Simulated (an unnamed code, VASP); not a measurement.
## La2O3: VASP beside the unnamed code

Contents of POSCAR:

```
La2O3
1.0
    6.2667802772      0.0000000000      0.0000000000
   -3.1333901386      5.4271909200      0.0000000000
    0.0000000000      0.0000000000      3.2997660000
La O
2 3
Direct
    0.6666666667      0.3333333333      0.5000000000
    0.3333333333      0.6666666667      0.5000000000
    0.5080139900      0.0000000000      0.0000000000
    0.0000000000      0.5080139900      0.0000000000
    0.4919860100      0.4919860100      0.0000000000
```

Contents of INCAR.step1:

```
PREC = Accurate
ENCUT = 520
EDIFF = 1E-5
ISMEAR = -1
SIGMA = 0.05
LREAL = F
LASPH = T
NELM = 100
ALGO = Normal
ISIF = 2
LWAVE = T
LCHARG = F
NBANDS = 28
GGA = PE
KPAR = 4
```

Contents of INCAR.step2:

```
PREC = Accurate
ENCUT = 520
EDIFF = 1E-6
ISMEAR = -1
SIGMA = 0.05
LREAL = F
LASPH = T
NELM = 100
ALGO = Normal
ISIF = 2
LWAVE = F
LCHARG = F
GGA = PE
LHFCALC = T
HFSCREEN = 0.2079
PRECFOCK = Fast
NBANDS = 28
ISTART = 1
KPAR = 4
```

File KPOINTS:

```
regular mesh
0
Gamma
  4 4 6
```

File input:

```
crystal:
  lattice:
    - [6.2667802772, 0.0, 0.0]
    - [-3.1333901386, 5.42719092, 0.0]
    - [0.0, 0.0, 3.299766]
  atoms:
    - { symbol: La, position: [0.6666666667, 0.3333333333, 0.5] }
    - { symbol: La, position: [0.3333333333, 0.6666666667, 0.5] }
    - { symbol: O, position: [0.50801399, 0.0, 0.0] }
    - { symbol: O, position: [0.0, 0.50801399, 0.0] }
    - { symbol: O, position: [0.49198601, 0.49198601, 0.0] }
hamiltonian:
  xc: hse06
  pseudopotentials: { kind: paw }
kpoints:
  mp_grid: { grid: [4, 4, 6] }
  band_path:
    path:
      - [[0.0, 0.0, 0.0], [0.5, 0.0, 0.0], [0.3333333333, 0.3333333333, 0.0], [0.0, 0.0, 0.0], [0.0, 0.0, 0.5], [0.5, 0.0, 0.5], [0.3333333333, 0.3333333333, 0.5], [0.0, 0.0, 0.5]]
      - [[0.5, 0.0, 0.5], [0.5, 0.0, 0.0]]
      - [[0.3333333333, 0.3333333333, 0.0], [0.3333333333, 0.3333333333, 0.5]]
    npoints: 4
scf:
  occupations: { method: fermi_dirac, width: 0.05 }
  n_extra_bands: 12
output:
  forces: true
  stress: true
  eigenvalues: true
  fatbands: false
```

Alike in both runs: functional HSE06; k mesh 4 × 4 × 6; occupations fermi-dirac, width 0.05 eV; no spin polarisation.

|  | VASP | unnamed code |
| --- | --- | --- |
| version | VASP 6.6.1 | unnamed code |
| potentials or method | VASP PAW PBE potentials, release 64 (La, O) | unnamed-code PAW |
| plane-wave cutoff (eV) | 520 | 420 |
| valence electrons in the cell | 40 | 40 |
| task | single point | band structure |

|  | VASP | unnamed code | unnamed code less VASP |
| --- | --- | --- | --- |
| gap on the k mesh at the Fermi level (eV) | 2.78 | 2.76 | -0.015 |
| least direct gap on the mesh (eV) | 3.27 | 3.27 | -0.005 |
| pressure (GPa) | 0.2 | 0.3 | +0.18 |
| traceless stress, the component that is largest in VASP (GPa) | -2.56 | -2.51 | +0.042 |
| rms of the force components (eV/Å) | 0.027 | 0.027 | -0.0005 |

Atom by atom the forces differ by 0.000 eV/Å (rms over components).

Spin-orbit coupling is off throughout. Noted on the unnamed code's run: the magnetic or orbital state may not be the lowest.

Run times:

- unnamed code: 100 s of wall time on 1 NVIDIA H100 GPU, with 2 threads of an AMD EPYC 7R13 (Zen 3).

Each run was timed once on a shared host, so it is rough. A run may also have computed things that aren't shown. The unnamed code was a development build. These times show the scale of the cost.
